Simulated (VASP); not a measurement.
# TiO3 in VASP: a series of runs

TiO3 is run at these levels: PBE+D3(BJ); tasks: single point.

Program: VASP 6.6.1. These are calculated values, not measurements. Logs are shortened: lines on timing, memory, paths and dates and some standing lists are left out, and cuts for length are marked.

## 1. The cell of the first run

The typed cell holds 4 atoms: a = 3.859 Å, b = 3.859 Å, c = 3.855 Å, α = 90.00°, β = 90.00°, γ = 90.00°.

## 2. Single point, PBE+D3(BJ), collinear spin

Input file INCAR:

```
PREC = Accurate
ENCUT = 600
EDIFF = 1E-6
ISMEAR = 0
SIGMA = 0.1
LREAL = False
LASPH = True
NELM = 200
ALGO = Normal
ISIF = 2
LWAVE = False
LCHARG = False
ISPIN = 2
MAGMOM = 1 0 0 0
LORBIT = 11
LMAXMIX = 4
GGA = PE
IVDW = 12
NBANDS = 27
GGA_COMPAT = False
```

Input file KPOINTS:

```
Automatic mesh
0
Gamma
  6 6 4
```

Input file POSCAR:

```
TiO3
1.0
    3.8587647816      0.0000000000      0.0000000000
    0.0000000000      3.8587647816      0.0000000000
    0.0000000000      0.0000000000      3.8553310562
Ti O
1 3
Direct
    0.0000000000      0.0000000000      0.4498823220
    0.5000000000      0.0000000000      0.4499080371
    0.0000000000      0.5000000000      0.4499080371
    0.0000000000      0.0000000000     -0.0500812162
```

Potentials or basis: VASP PAW PBE potentials, release 64 (Ti_sv, O).

The run is started by

```console
$ cat potpaw_PBE.64/Ti_sv/POTCAR potpaw_PBE.64/O/POTCAR > POTCAR
$ mpirun -np 1 vasp_std > vasp.out
```

OUTCAR:

```text
PREC = Accurate
   ENCUT = 600
   EDIFF = 1E-6
   ISMEAR = 0
   LREAL = False
   LASPH = True
   NELM = 200
   ISIF = 2
   ISPIN = 2
   LORBIT = 11
   GGA = PE
   IVDW = 12
 IVDW          = 12

 ion  position               nearest neighbor table
   1  0.000  0.000  0.450-   4 1.93   4 1.93   3 1.93   2 1.93   3 1.93   2 1.93
   2  0.500  0.000  0.450-   1 1.93   1 1.93
   3  0.000  0.500  0.450-   1 1.93   1 1.93
   4  0.000  0.000  0.950-   1 1.93   1 1.93

  LATTYP: Found a simple tetragonal cell.
 ALAT       =     3.8587647816
 C/A-ratio  =     0.9991101491

  Lattice vectors:

 A1 = (   3.8587647816,   0.0000000000,   0.0000000000)
 A2 = (   0.0000000000,   3.8587647816,   0.0000000000)
 A3 = (   0.0000000000,   0.0000000000,   3.8553310562)

Analysis of symmetry for initial positions (statically):
=====================================================================
 Subroutine PRICEL returns:
 Original cell was already a primitive cell.

 Routine SETGRP: Setting up the symmetry group for a
 simple tetragonal supercell.

 Subroutine GETGRP returns: Found  8 space group operations
 (whereof  8 operations were pure point group operations)
 out of a pool of 16 trial point group operations.

The static configuration has the point symmetry C_4v.

Analysis of symmetry for dynamics (positions and initial velocities):
=====================================================================
 Subroutine PRICEL returns:
 Original cell was already a primitive cell.

 Routine SETGRP: Setting up the symmetry group for a
 simple tetragonal supercell.

 Subroutine GETGRP returns: Found  8 space group operations
 (whereof  8 operations were pure point group operations)
 out of a pool of 16 trial point group operations.

The dynamic configuration has the point symmetry C_4v.

Analysis of structural, dynamic, and magnetic symmetry:
=====================================================================
 Subroutine PRICEL returns:
 Original cell was already a primitive cell.

 Routine SETGRP: Setting up the symmetry group for a
 simple tetragonal supercell.

 Subroutine GETGRP returns: Found  8 space group operations
 (whereof  8 operations were pure point group operations)
 out of a pool of 16 trial point group operations.

The overall configuration has the point symmetry C_4v.

 Subroutine INISYM returns: Found  8 space group operations
 (whereof  8 operations are pure point group operations),
 and found     1 'primitive' translations

----------------------------------------------------------------------------------------

                                     Primitive cell

  volume of cell :      57.4061

  direct lattice vectors                    reciprocal lattice vectors
     3.858764782  0.000000000  0.000000000     0.259150287  0.000000000  0.000000000
     0.000000000  3.858764782  0.000000000     0.000000000  0.259150287  0.000000000
     0.000000000  0.000000000  3.855331056     0.000000000  0.000000000  0.259381097

  length of vectors
     3.858764782  3.858764782  3.855331056     0.259150287  0.259150287  0.259381097

  position of ions in fractional coordinates (direct lattice)
     0.000000000  0.000000000  0.449882322
     0.500000000  0.000000000  0.449908037
     0.000000000  0.500000000  0.449908037
     0.000000000  0.000000000  0.949918784

  ion indices of the primitive-cell ions
   primitive index   ion index
                 1           1
                 2           2
                 3           3
                 4           4

----------------------------------------------------------------------------------------

 KPOINTS: Automatic mesh

Automatic generation of k-mesh.
 Grid dimensions read from file:
 generate k-points for:    6    6    4

 Generating k-lattice:

  Cartesian coordinates                     Fractional coordinates (reciprocal lattice)
     0.043191714  0.000000000  0.000000000     0.166666667  0.000000000  0.000000000
     0.000000000  0.043191714  0.000000000     0.000000000  0.166666667  0.000000000
     0.000000000  0.000000000  0.064845274     0.000000000  0.000000000  0.250000000

  Length of vectors
     0.043191714  0.043191714  0.064845274

  Shift w.r.t. Gamma in fractional coordinates (k-lattice)
     0.000000000  0.000000000  0.000000000

 Subroutine IBZKPT returns following result:
 ===========================================

 Found     30 irreducible k-points:

 Following reciprocal coordinates:
            Coordinates               Weight
  0.000000  0.000000  0.000000      1.000000
  0.166667  0.000000  0.000000      4.000000
  0.333333  0.000000  0.000000      4.000000
  0.500000  0.000000  0.000000      2.000000
  0.166667  0.166667  0.000000      4.000000
  0.333333  0.166667  0.000000      8.000000
[... 16 lines left out ...]
  0.333333  0.000000  0.500000      4.000000
  0.500000  0.000000  0.500000      2.000000
 [... further k-points ...]
   k-points           NKPTS =     30   k-points in BZ     NKDIM =     30   number of bands    NBANDS=     27
   number of dos      NEDOS =    301   number of ions     NIONS =      4
   total plane-waves  NPLWV =  32768
   dimension x,y,z NGX =    32 NGY =   32 NGZ =   32
   dimension x,y,z NGXF=    64 NGYF=   64 NGZF=   64
   ions per type =               1   3
   NGX,Y,Z   is equivalent  to a cutoff of  13.79, 13.79, 13.80 a.u.
   NGXF,Y,Z  is equivalent  to a cutoff of  27.57, 27.57, 27.60 a.u.
 SYSTEM =  unknown system
   PREC   = accura    normal or accurate (medium, high low for compatibility)
   ISTART =      0    job   : 0-new  1-cont  2-samecut
   ICHARG =      2    charge: 1-file 2-atom 10-const
   ISPIN  =      2    spin polarized calculation?
   LNONCOLLINEAR =      F non collinear calculations
   LSORBIT =      F    spin-orbit coupling
   LASPH  =      T    aspherical Exc in radial PAW
   ENCUT  =  600.0 eV  44.10 Ry    6.64 a.u.   7.71  7.71  7.70*2*pi/ulx,y,z
   NELM   =    200;   NELMIN=  2; NELMDL= -5     # of ELM steps
   EDIFF  = 0.1E-05   stopping-criterion for ELM
   LREAL  =      F    real-space projection
   EDIFFG = 0.1E-04   stopping-criterion for IOM
   NSW    =      0    number of steps for IOM
   IBRION =     -1    ionic relax: 0-MD 1-quasi-New 2-CG
   NFREE  =      0    steps in history (QN), initial steepest desc. (CG)
   ISIF   =      2    stress and relaxation
   ISYM   =      2    0-nonsym 1-usesym 2-fastsym
   POTIM  = 0.5000    time-step for ionic-motion
   TEBEG  =    0.0;   TEEND  =   0.0 temperature during run
   PSTRESS=    0.0 pullay stress
   NELECT =      30.0000    total number of electrons
   NUPDOWN=      -1.0000    fix difference up-down
   EMIN   =  10.00;   EMAX   =-10.00  energy-range for DOS
   EFERMI =   0.00;   METHOD = LEGACY
   ISMEAR =     0;   SIGMA  =   0.10  broadening in eV -4-tet -1-fermi 0-gaus
   EFERMI_NEDOS =   21; number of points for ismear=-14 and -15
   IALGO  =     38    algorithm
   IMIX   =      4    mixing-type and parameters
     AMIX     =   0.40;   BMIX     =  1.00
     AMIX_MAG =   1.60;   BMIX_MAG =  1.00
  volume/ion in A,a.u.               =      14.35        96.85
  Fermi-wavevector in a.u.,A,eV,Ry     =   1.318649  2.491885 23.658283  1.738835
  Thomas-Fermi vector in A             =   2.448604
   LORBIT       =     11    0 simple, 1 ext, 2 COOP (PROOUT), +10 PAW based schemes
   GGA     = PE    functional components
   LHFCALC =     F    Hartree Fock is set to
   AEXX    =    0.0000 exact exchange contribution
   IVDW    =    12    specifies the selected vdW correction
   LEPSILON=     F    determine dielectric tensor
   LRPA    =     F    only Hartree local field effects (RPA)
 spin polarized calculation
 Gauss-broadening in eV      SIGMA  =   0.10
  energy-cutoff  :      600.00
  volume of cell :       57.41
 maximum number of plane-waves:      1936
 NGX is ok and might be reduce to    32
   NGX = 15   NGY = 15   NGZ = 15

 number of electron      30.0000001 magnetization      -0.0046282

 number of electron      30.0000001 magnetization       0.0287867

 Free energy of the ion-electron system (eV)
  ---------------------------------------------------
  ext. energy  EPLUGINS =         0.00000000
  ---------------------------------------------------
  free energy    TOTEN  =       -29.28932442 eV

  energy without entropy =      -29.26199528  energy(sigma->0) =      -29.27565985

 E-fermi :  -0.3828     XC(G=0):  -9.0600

 val. band max:       -0.3841275785   @ k =   0.0000   0.0000   0.2500
 cond. band min:      -0.3795974442   @ k =   0.0000   0.0000   0.0000
 fundamental gap:      0.0045301342
 Fermi energy:        -0.3827973884

 spin component 1

 k-point     1 :       0.0000    0.0000    0.0000
  band No.  band energies     occupation
      1     -56.0919      1.00000
      2     -32.3480      1.00000
      3     -32.3273      1.00000
      4     -32.3273      1.00000
      5     -17.3232      1.00000
      6     -16.4630      1.00000
[... 19 lines left out ...]
     26      17.2520      0.00000
     27      17.2746      0.00000
[... 667 lines left out ...]
      5     -16.6590      1.00000
      6     -16.0435      1.00000
[... 19 lines left out ...]
     26      16.4204      0.00000
     27      17.7496      0.00000

 [... further k-points ...]

 spin component 2

 k-point     1 :       0.0000    0.0000    0.0000
  band No.  band energies     occupation
      1     -56.0946      1.00000
      2     -32.3489      1.00000
      3     -32.3308      1.00000
      4     -32.3308      1.00000
      5     -17.3111      1.00000
      6     -16.4588      1.00000
[... 19 lines left out ...]
     26      17.2596      0.00000
     27      17.2596      0.00000
[... 667 lines left out ...]
      5     -16.6278      1.00000
      6     -16.0585      1.00000
[... 19 lines left out ...]
     26      16.4267      0.00000
     27      17.7529      0.00000

 [... further k-points ...]

------------------------ aborting loop because EDIFF is reached ----------------------------------------

 Edisp (eV)   -0.53095

 E8    (eV) :    -0.1963

  FORCE on cell =-STRESS in cart. coord.  units (eV):
  Direction    XX          YY          ZZ          XY          YZ          ZX
  --------------------------------------------------------------------------------------
  -------------------------------------------------------------------------------------
  Total      -0.49648    -0.49648    -0.79862     0.00000     0.00000     0.00000
  in kB     -13.85641   -13.85641   -22.28910     0.00000     0.00000     0.00000
  external pressure =      -16.67 kB  Pullay stress =        0.00 kB

 VOLUME and BASIS-vectors are now :
 -----------------------------------------------------------------------------
  energy-cutoff  :      600.00
  volume of cell :       57.41
      direct lattice vectors                 reciprocal lattice vectors
     3.858764782  0.000000000  0.000000000     0.259150287  0.000000000  0.000000000
     0.000000000  3.858764782  0.000000000     0.000000000  0.259150287  0.000000000
     0.000000000  0.000000000  3.855331056     0.000000000  0.000000000  0.259381097

 POSITION                                       TOTAL-FORCE (eV/Angst)
 -----------------------------------------------------------------------------------
      0.00000      0.00000      1.73445        -0.000000      0.000000      0.001340
      1.92938      0.00000      1.73454         0.000000      0.000000     -0.000076
      0.00000      1.92938      1.73454        -0.000000     -0.000000     -0.000076
      0.00000      0.00000      3.66225         0.000000     -0.000000     -0.001187
 -----------------------------------------------------------------------------------
    total drift:                                0.000000      0.000000     -0.000621

  FREE ENERGIE OF THE ION-ELECTRON SYSTEM (eV)
  ---------------------------------------------------
  free  energy   TOTEN  =       -29.8202747394 eV

  energy  without entropy=      -29.7929455998  energy(sigma->0) =      -29.80661017

 total charge

# of ion       s       p       d       tot
------------------------------------------
    1        2.232   6.327   1.749  10.308
    2        1.591   3.308   0.000   4.899
    3        1.591   3.308   0.000   4.899
    4        1.592   3.302   0.000   4.894
--------------------------------------------------
tot          7.006  16.244   1.749  25.000

 magnetization (x)

# of ion       s       p       d       tot
------------------------------------------
    1       -0.000   0.000  -0.003  -0.003
    2        0.000   0.017   0.000   0.017
    3        0.000   0.017   0.000   0.017
    4       -0.000  -0.007   0.000  -0.007
--------------------------------------------------
tot          0.000   0.027  -0.003   0.025
```

Wall time 2.9 min (1 thread of Oxide Virtual Turin-like, shared host); peak memory 0.23 GiB.

Results:

| Item | Value |
| --- | --- |
| Free energy | -29.8203 eV |
| Pressure | -1.7 GPa |
| Band gap on the k mesh | zero (filled and empty bands overlap) |
| Net moment | 0.03 μB per cell |
| Valence electrons inside the program's atomic spheres | Ti 10.31; O 4.90, 4.89 (each value once) |
| Dispersion energy per atom | -0.133 eV |

Caveat: the k points lie up to 0.41 Å⁻¹ apart, too coarse for converged energies and pressures of a metal; semilocal functionals often make such compounds metallic where correlation or magnetic order opens a gap, which also shifts bond lengths.

## 3. Single point, PBE+D3(BJ), collinear spin

Input file INCAR:

```
SYSTEM = TiO3
  PREC = Accurate
  ENCUT = 600
  EDIFF = 1E-6
  ISMEAR = 0
  SIGMA = 0.1
  LREAL = .False.
  LASPH = .True.
  NELM = 200
  ALGO = Normal
  ISIF = 2
  LWAVE = .False.
  LCHARG = .True.
  ISPIN = 2
  MAGMOM = 0.15 -0.71 -0.71 -0.71
  LORBIT = 11
  LMAXMIX = 4
  GGA = PE
  IVDW = 12
  LELF = .True.
  LVHAR = .True.
  NBANDS = 27
  GGA_COMPAT = .False.
```

Input file KPOINTS:

```
regular mesh
0
Gamma
  12 12 12
  0 0 0
```

Input file POSCAR:

```
TiO3
1.0
    3.8580812543      0.0000000000      0.0000000000
    0.0000000000      3.8580812543      0.0000000000
    0.0000000000      0.0000000000      3.8580812543
Ti O
1 3
Direct
    0.0000000000      0.0000000000      0.0000000000
    0.5000000000      0.0000000000      0.0000000000
    0.0000000000      0.5000000000      0.0000000000
    0.0000000000      0.0000000000      0.5000000000
```

Potentials or basis: VASP PAW PBE potentials, release 64 (Ti_sv, O).

The run is started by

```console
$ cat potpaw_PBE.64/Ti_sv/POTCAR potpaw_PBE.64/O/POTCAR > POTCAR
$ mpirun -np 1 vasp_std > vasp.out
```

Wall time 4.4 min (1 thread of Oxide Virtual Turin-like, shared host); peak memory 0.34 GiB.

Results (log left out):

| Item | Value |
| --- | --- |
| Free energy | -30.0748 eV |
| Pressure | 0.2 GPa |
| Band gap on the k mesh | zero (filled and empty bands overlap) |
| Net moment | -2.00 μB per cell |
| Site moments | Ti +0.21; O -0.62 μB |
| Valence electrons inside the program's atomic spheres | Ti 10.32; O 4.90 |
| Dispersion energy per atom | -0.133 eV |

Levels at points of the mesh, in eV from the Fermi level:
Spin up:
```csv
k point,band 12,band 13,band 14,band 15,band 16,band 17
"(0.00, 0.00, 0.00)",0.04,0.04,0.21,0.21,0.21,2.58
"(0.50, 0.00, 0.00)",-1.47,-1.22,-0.24,0.17,0.17,2.61
"(0.50, 0.50, 0.00)",-1.42,-1.31,-0.68,-0.68,1.06,4.43
"(0.50, 0.50, 0.50)",-3.18,-3.18,1.08,1.08,1.08,5.07
```
Spin down:
```
           k point  band 14  band 15  band 16  band 17  band 18  band 19
(0.00, 0.00, 0.00)    -0.84    -0.84    -0.84     2.80     2.80     2.80
(0.50, 0.00, 0.00)    -1.63    -0.99    -0.99     2.84     4.25     4.25
(0.50, 0.50, 0.00)    -2.00    -1.84    -0.50     4.27     4.27     4.98
(0.50, 0.50, 0.50)    -0.49    -0.49    -0.49     4.99     4.99     4.99
```

Caveat: semilocal functionals often make such compounds metallic where correlation or magnetic order opens a gap, which also shifts bond lengths.
